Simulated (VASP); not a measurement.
# BN: single point with r2SCAN

Crystal: BN.

```
CELL_PARAMETERS angstrom
2.40089 0.00000 0.00000
-1.20044 2.07923 0.00000
0.00000 0.00000 6.89001
ATOMIC_POSITIONS crystal
B 0.33333 0.66667 0.25000
B 0.66667 0.33333 0.75000
N 0.33333 0.66667 0.75000
N 0.66667 0.33333 0.25000
```

This cell differs from its parent crystal: biaxial strain in the a-b plane: -4.0 %, then relaxed in part.

```json
{
  "Program": "VASP 6.6.1",
  "Task": "single point",
  "Functional": "r2SCAN",
  "Potentials or basis": "VASP PAW PBE potentials, release 64 (B, N)",
  "Cutoff": "520 eV",
  "k mesh": "12 × 12 × 4",
  "Occupations": "gaussian, width 0.02 eV",
  "Spin": "no spin polarisation"
}
```

The pressure is 35.1 GPa and the band gap on the k mesh is 5.14 eV (least direct gap 5.71 eV).

Stress tensor (GPa, compression positive):
```
52.89  0.00  0.00
 0.00 52.89  0.00
 0.00  0.00 -0.37
```

Levels at points of the mesh, in eV from the valence-band top:
```csv
k point,band 5,band 6,band 7,band 8,band 9,band 10,band 11,band 12
"(0.00, 0.00, 0.00)",-1.20,-1.20,-1.18,-1.18,5.27,10.75,13.42,13.42
"(0.50, 0.00, 0.00)",-4.49,-4.45,-1.45,-0.66,5.14,6.44,11.32,12.15
"(0.00, 0.00, 0.50)",-1.19,-1.19,-1.19,-1.19,7.63,7.63,13.46,13.46
"(0.50, 0.00, 0.50)",-4.47,-4.47,-1.05,-1.05,5.60,5.60,11.97,11.97
```

It took 54 s on 1 thread of Intel(R) Xeon(R) 6975P-C (Granite Rapids), with other jobs on the host, peak memory 0.16 GiB.

Caveat: the cell differs from its parent crystal (biaxial strain in the a-b plane: -4.0 %, then relaxed in part); the stress differs along the axes, from -0 to 53 GPa; the PAW data sets were made with another functional, which shifts forces and pressure a little. A k mesh can miss the band edges.
